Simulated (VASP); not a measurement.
# TiAl3 in VASP: single point with PBEsol

Aim: the single point of TiAl3 with PBEsol.

Everything below comes from runs of VASP 6.6.1. Logs are shortened: lines on timing, memory, paths and dates and some standing lists are left out, and cuts for length are marked.

**1. The cell of the first run**

The typed cell holds 8 atoms: a = 5.054 Å, b = 5.054 Å, c = 5.399 Å, α = 90.00°, β = 90.00°, γ = 115.44°.

**2. Single point, PBEsol**

INCAR

```
SYSTEM = TiAl3
ALGO = Fast ; EDIFF = 1E-6
ENCUT = 520 ; GGA = PS
ISIF = 2 ; ISMEAR = 0
LASPH = .True. ; LCHARG = .False.
LREAL = .False. ; LWAVE = .False.
NBANDS = 31 ; NELM = 100
PREC = Accurate ; SIGMA = 0.1
```

KPOINTS

```
k-points
0
Gamma
  8 8 8
  0 0 0
```

POSCAR

```
TiAl3
1.0
    1.9084438677      1.9084438677     -4.2727314680
    1.9084438677      1.9084438677      4.2727314680
    3.8173823918     -3.8173823918      0.0000000000
Ti Al
2 6
Direct
    0.0000000000      0.0000000000      0.0000000000
    0.5000000000      0.5000000000      0.5000000000
    0.5000000000      0.5000000000      0.0000000000
    0.0000000000      0.0000000000      0.5000000000
    0.0000000000      0.5000000000      0.7500000000
    0.5000000000      0.0000000000      0.2500000000
    0.0000000000      0.5000000000      0.2500000000
    0.5000000000      0.0000000000      0.7500000000
```

Potentials or basis: VASP PAW PBE potentials, release 64 (Ti_sv, Al).

The run is started by

```console
$ cat potpaw_PBE.64/Ti_sv/POTCAR potpaw_PBE.64/Al/POTCAR > POTCAR
$ mpirun -np 1 vasp_std > vasp.out
```

OUTCAR:

```text
SYSTEM = TiAl3
   EDIFF = 1E-6
   ENCUT = 520
   GGA = PS
   ISIF = 2
   ISMEAR = 0
   LASPH = .True.
   LREAL = .False.
   NELM = 100
   PREC = Accurate

 ion  position               nearest neighbor table
   1  0.000  0.000  0.000-   3 2.70   3 2.70   4 2.70   4 2.70   7 2.86   8 2.86   5 2.86   5 2.86
                             7 2.86   6 2.86   8 2.86   6 2.86
   2  0.500  0.500  0.500-   4 2.70   4 2.70   3 2.70   3 2.70   7 2.86   8 2.86   5 2.86   6 2.86
                             8 2.86   5 2.86   7 2.86   6 2.86
   3  0.500  0.500  0.000-   1 2.70   1 2.70   2 2.70   2 2.70   7 2.86   8 2.86   5 2.86   6 2.86
                             8 2.86   5 2.86   7 2.86   6 2.86
   4  0.000  0.000  0.500-   2 2.70   2 2.70   1 2.70   1 2.70   7 2.86   8 2.86   5 2.86   5 2.86
                             7 2.86   6 2.86   8 2.86   6 2.86
   5  0.000  0.500  0.750-   8 2.70   8 2.70   7 2.70   7 2.70   1 2.86   2 2.86   3 2.86   1 2.86
                             4 2.86   2 2.86   3 2.86   4 2.86
   6  0.500  0.000  0.250-   7 2.70   7 2.70   8 2.70   8 2.70   1 2.86   2 2.86   3 2.86   2 2.86
                             3 2.86   1 2.86   4 2.86   4 2.86
   7  0.000  0.500  0.250-   6 2.70   6 2.70   5 2.70   5 2.70   1 2.86   2 2.86   3 2.86   1 2.86
                             4 2.86   2 2.86   3 2.86   4 2.86
   8  0.500  0.000  0.750-   5 2.70   5 2.70   6 2.70   6 2.70   1 2.86   2 2.86   3 2.86   2 2.86
                             3 2.86   1 2.86   4 2.86   4 2.86

  LATTYP: Found a base centered orthorhombic cell.
 ALAT       =     5.3978944015
 B/A-ratio  =     1.5831104317
 C/A-ratio  =     1.0001295968

  Lattice vectors:

 A1 = (   1.9084438677,   1.9084438677,  -4.2727314680)
 A2 = (   1.9084438677,   1.9084438677,   4.2727314680)
 A3 = (   3.8173823918,  -3.8173823918,   0.0000000000)

Analysis of symmetry for initial positions (statically):
=====================================================================
 Subroutine PRICEL returns following result:

  LATTYP: Found a face centered orthorhombic cell.
 ALAT       =     5.3978944015
 B/A-ratio  =     1.0001295968
 C/A-ratio  =     1.5831104317

  Lattice vectors:

 A1 = (   1.9086911959,  -1.9086911959,  -4.2727314680)
 A2 = (   1.9084438677,   1.9084438677,  -4.2727314680)
 A3 = (   3.8171350636,  -0.0002473282,   0.0000000000)

   2 primitive cells build up your supercell.

 Routine SETGRP: Setting up the symmetry group for a
 base centered orthorhombic supercell.

 Subroutine GETGRP returns: Found  8 space group operations
 (whereof  8 operations were pure point group operations)
 out of a pool of  8 trial point group operations.

The static configuration has the point symmetry D_2h.

Analysis of symmetry for dynamics (positions and initial velocities):
=====================================================================
 Subroutine PRICEL returns following result:

  LATTYP: Found a face centered orthorhombic cell.
 ALAT       =     5.3978944015
 B/A-ratio  =     1.0001295968
 C/A-ratio  =     1.5831104317

  Lattice vectors:

 A1 = (   1.9086911959,  -1.9086911959,  -4.2727314680)
 A2 = (   1.9084438677,   1.9084438677,  -4.2727314680)
 A3 = (   3.8171350636,  -0.0002473282,   0.0000000000)

   2 primitive cells build up your supercell.

 Routine SETGRP: Setting up the symmetry group for a
 base centered orthorhombic supercell.

 Subroutine GETGRP returns: Found  8 space group operations
 (whereof  8 operations were pure point group operations)
 out of a pool of  8 trial point group operations.

The dynamic configuration has the point symmetry D_2h.

 Subroutine INISYM returns: Found  8 space group operations
 (whereof  8 operations are pure point group operations),
 and found     2 'primitive' translations

----------------------------------------------------------------------------------------

                                     Primitive cell

  volume of cell :      62.2559

  direct lattice vectors                    reciprocal lattice vectors
     1.908691196 -1.908691196 -4.272731468    -0.000016975 -0.261976584 -0.117021162
     1.908443868  1.908443868 -4.272731468     0.000016975  0.261976584 -0.117021162
     3.817135064 -0.000247328  0.000000000     0.261976584  0.000016975  0.117021162

  length of vectors
     5.053952746  5.053765941  3.817135072     0.286924525  0.286924525  0.286924525

  position of ions in fractional coordinates (direct lattice)
     0.000000000  0.000000000  0.000000000
     0.500000000  0.500000000  0.500000000
     0.250000000  0.250000000  0.250000000
     0.750000000  0.750000000  0.750000000

  ion indices of the primitive-cell ions
   primitive index   ion index
                 1           1
                 2           4
                 3           5
                 4           7

----------------------------------------------------------------------------------------

 KPOINTS: k-points

Automatic generation of k-mesh.
 Grid dimensions read from file:
 generate k-points for:    8    8    8

 Generating k-lattice:

  Cartesian coordinates                     Fractional coordinates (reciprocal lattice)
     0.016374597  0.016374597 -0.014627645     0.125000000  0.000000000  0.000000000
     0.016374597  0.016374597  0.014627645     0.000000000  0.125000000  0.000000000
     0.016372476 -0.016372476  0.000000000     0.000000000  0.000000000  0.125000000

  Length of vectors
     0.027390197  0.027390197  0.023154177

  Shift w.r.t. Gamma in fractional coordinates (k-lattice)
     0.000000000  0.000000000  0.000000000

 Subroutine IBZKPT returns following result:
 ===========================================

 Found    105 irreducible k-points:

 Following reciprocal coordinates:
            Coordinates               Weight
  0.000000  0.000000  0.000000      1.000000
  0.125000 -0.000000  0.000000      4.000000
  0.250000 -0.000000  0.000000      4.000000
  0.375000  0.000000  0.000000      4.000000
  0.500000 -0.000000  0.000000      2.000000
  0.125000  0.125000  0.000000      2.000000
[... 16 lines left out ...]
  0.125000 -0.000000  0.125000      8.000000
  0.250000 -0.000000  0.125000      8.000000
 [... further k-points ...]
   k-points           NKPTS =    105   k-points in BZ     NKDIM =    105   number of bands    NBANDS=     31
   number of dos      NEDOS =    301   number of ions     NIONS =      8
   total plane-waves  NPLWV =  64000
   dimension x,y,z NGX =    40 NGY =   40 NGZ =   40
   dimension x,y,z NGXF=    80 NGYF=   80 NGZF=   80
   ions per type =               2   6
   NGX,Y,Z   is equivalent  to a cutoff of  13.16, 13.16, 12.32 a.u.
   NGXF,Y,Z  is equivalent  to a cutoff of  26.32, 26.32, 24.64 a.u.
 SYSTEM =  TiAl3
   PREC   = accura    normal or accurate (medium, high low for compatibility)
   ISTART =      0    job   : 0-new  1-cont  2-samecut
   ICHARG =      2    charge: 1-file 2-atom 10-const
   ISPIN  =      1    spin polarized calculation?
   LNONCOLLINEAR =      F non collinear calculations
   LSORBIT =      F    spin-orbit coupling
   LASPH  =      T    aspherical Exc in radial PAW
   ENCUT  =  520.0 eV  38.22 Ry    6.18 a.u.   9.40  9.40 10.04*2*pi/ulx,y,z
   NELM   =    100;   NELMIN=  2; NELMDL= -5     # of ELM steps
   EDIFF  = 0.1E-05   stopping-criterion for ELM
   LREAL  =      F    real-space projection
   EDIFFG = 0.1E-04   stopping-criterion for IOM
   NSW    =      0    number of steps for IOM
   IBRION =     -1    ionic relax: 0-MD 1-quasi-New 2-CG
   NFREE  =      0    steps in history (QN), initial steepest desc. (CG)
   ISIF   =      2    stress and relaxation
   ISYM   =      2    0-nonsym 1-usesym 2-fastsym
   POTIM  = 0.5000    time-step for ionic-motion
   TEBEG  =    0.0;   TEEND  =   0.0 temperature during run
   PSTRESS=    0.0 pullay stress
   NELECT =      42.0000    total number of electrons
   NUPDOWN=      -1.0000    fix difference up-down
   EMIN   =  10.00;   EMAX   =-10.00  energy-range for DOS
   EFERMI =   0.00;   METHOD = LEGACY
   ISMEAR =     0;   SIGMA  =   0.10  broadening in eV -4-tet -1-fermi 0-gaus
   EFERMI_NEDOS =   21; number of points for ismear=-14 and -15
   IALGO  =     68    algorithm
   IMIX   =      4    mixing-type and parameters
     AMIX     =   0.40;   BMIX     =  1.00
     AMIX_MAG =   1.60;   BMIX_MAG =  1.00
  volume/ion in A,a.u.               =      15.56       105.03
  Fermi-wavevector in a.u.,A,eV,Ry     =   1.139605  2.153541 17.669883  1.298700
  Thomas-Fermi vector in A             =   2.276308
   LORBIT       =      0    0 simple, 1 ext, 2 COOP (PROOUT), +10 PAW based schemes
   GGA     = PS    functional components
   LHFCALC =     F    Hartree Fock is set to
   AEXX    =    0.0000 exact exchange contribution
   IVDW    =     0    specifies the selected vdW correction
   LEPSILON=     F    determine dielectric tensor
   LRPA    =     F    only Hartree local field effects (RPA)
 non-spin polarized calculation
 RMM-DIIS sequential band-by-band and
 Gauss-broadening in eV      SIGMA  =   0.10
  energy-cutoff  :      520.00
  volume of cell :      124.51
 maximum number of plane-waves:      3370
 NGX is ok and might be reduce to    40
   NGX = 19   NGY = 19   NGZ = 21

 number of electron      42.0000007 magnetization

 Free energy of the ion-electron system (eV)
  ---------------------------------------------------
  ext. energy  EPLUGINS =         0.00000000
  ---------------------------------------------------
  free energy    TOTEN  =       -44.46962522 eV

  energy without entropy =      -44.45503555  energy(sigma->0) =      -44.46233038

 E-fermi :   8.3262     XC(G=0): -10.8961

 val. band max:        8.3245338799   @ k =   0.5000   0.3750   0.3750
 cond. band min:       8.3277686322   @ k =  -0.3750   0.3750   0.3750
 fundamental gap:      0.0032347523
 Fermi energy:         8.3262479082

 k-point     1 :       0.0000    0.0000    0.0000
  band No.  band energies     occupation
      1     -47.8615      2.00000
      2     -47.8589      2.00000
      3     -24.3081      2.00000
      4     -24.3074      2.00000
      5     -24.2833      2.00000
      6     -24.2818      2.00000
[... 23 lines left out ...]
     30      11.1989      0.00000
     31      11.5957      0.00000
[... 751 lines left out ...]
      1     -47.8611      2.00000
      2     -47.8593      2.00000
      3     -24.3080      2.00000
      4     -24.2995      2.00000
      5     -24.2916      2.00000
      6     -24.2829      2.00000
[... 23 lines left out ...]
     30      11.7357      0.00000
     31      12.1915      0.00000

 [... further k-points ...]
[... 5 lines left out ...]
  --------------------------------------------------------------------------------------
  -------------------------------------------------------------------------------------
  Total        0.0902129      0.0902129      0.0701416     -0.0009754     -0.0000000      0.0000000
  in kB        1.1608300      1.1608300      0.9025584     -0.0125515     -0.0000000      0.0000000
  external PRESSURE =       1.0747394 kB  Pullay stress =       0.0000000 kB

 VOLUME and BASIS-vectors are now :
 -----------------------------------------------------------------------------
  energy-cutoff  :      520.00
  volume of cell :      124.51
      direct lattice vectors                 reciprocal lattice vectors
     1.908443868  1.908443868 -4.272731468     0.130996779  0.130996779 -0.117021162
     1.908443868  1.908443868  4.272731468     0.130996779  0.130996779  0.117021162
     3.817382392 -3.817382392  0.000000000     0.130979805 -0.130979805  0.000000000

 POSITION                                       TOTAL-FORCE (eV/Angst)
 -----------------------------------------------------------------------------------
      0.00000      0.00000      0.00000        -0.000000      0.000000     -0.000000
      3.81714     -0.00025      0.00000        -0.000000      0.000000     -0.000000
      1.90844      1.90844      0.00000        -0.000000      0.000000     -0.000000
      1.90869     -1.90869      0.00000        -0.000000      0.000000     -0.000000
      3.81726     -1.90881      2.13637         0.000000     -0.000000      0.000000
      1.90857     -0.00012     -2.13637         0.000000     -0.000000      0.000000
      1.90857     -0.00012      2.13637         0.000000     -0.000000     -0.000000
      3.81726     -1.90881     -2.13637        -0.000000      0.000000     -0.000000
 -----------------------------------------------------------------------------------
    total drift:                               -0.000000      0.000000      0.000000

  FREE ENERGIE OF THE ION-ELECTRON SYSTEM (eV)
  ---------------------------------------------------
  free  energy   TOTEN  =       -44.4696252162 eV

  energy  without entropy=      -44.4550355515  energy(sigma->0) =      -44.46233038
```

Run time: 14 min. Hardware: 1 thread of Intel Xeon Platinum 8375C at 2.90GHz (Ice Lake), shared host; peak memory 0.47 GiB.

What came out:

- Free energy: -44.4696 eV
- Pressure: 0.1 GPa
- Band gap on the k mesh: zero (band 21 reaches 8.84 eV, above the bottom of band 22 at 7.12 eV)

Levels at points of the mesh, in eV from the Fermi level:
```csv
k point,band 18,band 19,band 20,band 21,band 22,band 23,band 24,band 25
"(0.00, 0.00, 0.00)",-1.43,-1.23,-1.23,-0.99,0.85,1.77,1.77,1.79
"(0.50, 0.00, 0.00)",-1.25,-0.92,-0.92,-0.25,-0.25,1.67,1.67,1.72
"(0.50, 0.50, 0.00)",-0.99,-0.91,-0.91,-0.24,0.71,0.71,0.97,1.79
"(0.00, 0.00, 0.50)",-2.24,-1.56,-1.56,-1.20,-1.20,1.98,1.98,2.04
"(0.50, 0.00, 0.50)",-1.06,-0.26,-0.26,0.51,0.51,1.82,1.82,2.11
"(0.50, 0.50, 0.50)",-0.26,-0.26,-0.26,0.31,0.31,1.02,1.02,1.72
```

Caveat: the PAW data sets were made with another functional, which shifts forces and pressure a little.
